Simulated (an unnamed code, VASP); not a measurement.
# One calculation of TaC, two programs

The input INCAR:

```
SYSTEM = TaC
PREC = Accurate
ENCUT = 600
EDIFF = 1E-6
ISMEAR = -1
SIGMA = 0.15
LREAL = .FALSE.
LASPH = .TRUE.
NELM = 120
ALGO = Normal
ISIF = 2
LWAVE = .FALSE.
LCHARG = .FALSE.
GGA = CA
NBANDS = 14
GGA_COMPAT = .FALSE.
```

Contents of KPOINTS:

```
Automatic mesh
0
G
  16 16 16
  0 0 0
```

Contents of POSCAR:

```
TaC
1.0
    0.0000000000      2.2218411129      2.2218411129
    2.2218411129      0.0000000000      2.2218411129
    2.2218411129      2.2218411129      0.0000000000
Ta C
1 1
Direct
    0.0000000000      0.0000000000      0.0000000000
    0.5000000000      0.5000000000      0.5000000000
```

Input for the unnamed code:

```yaml
crystal:
  lattice:
    - [0.0, 2.2218411129, 2.2218411129]
    - [2.2218411129, 0.0, 2.2218411129]
    - [2.2218411129, 2.2218411129, 0.0]
  atoms:
    - { symbol: Ta, position: [0.0, 0.0, 0.0] }
    - { symbol: C, position: [0.5, 0.5, 0.5] }
basis:
  ecutwfc: 420
kpoints:
  mp_grid: { grid: [16, 16, 16] }
hamiltonian:
  xc: lda
scf:
  occupations: { method: fermi_dirac, width: 0.15 }
output:
  forces: true
  stress: true
  eigenvalues: true
  write_density: true
  write_potential: true
  elf: true
  volumetric_format: npy
```

Alike in both runs: task single point; functional LDA; k mesh 16 × 16 × 16; occupations fermi-dirac, width 0.15 eV; no spin polarisation.

|  | VASP | unnamed code |
| --- | --- | --- |
| version | VASP 6.6.1 | unnamed code |
| potentials or method | VASP PAW LDA potentials, release 64 (Ta_pv, C) | scalar-relativistic, plane waves, PAW |
| plane-wave cutoff (eV) | 600 | 420 |
| valence electrons in the cell | 15 | 17 |

```tsv
	VASP	unnamed code	unnamed code less VASP
gap on the k mesh at the Fermi level (eV)	none	none	-
pressure (GPa)	-5.2	-6.8	-1.61
```

LDA's correlation is that of Perdew and Zunger in VASP and of Perdew and Wang (1992) in the unnamed code. A gap of «none» marks a metal or a gap that the smearing closes. VASP's potentials hold 15 valence electrons a cell and the unnamed code's 17, so a difference there can come from the potentials and not from the codes.

Neither program's run includes spin-orbit coupling.

How long it took:

- unnamed code: 3 s of wall time on 1 thread of an Intel Xeon Platinum 8488C (Sapphire Rapids), started by `dft run input.yaml --threads 1 --pin off --max-ram 3072MiB --backend cpu --events-out ev --progress --plain --runs-dir out`.

Each time is that of a single run on a shared host, so it is rough. A time includes anything else that the run computed. The unnamed code was a development build.
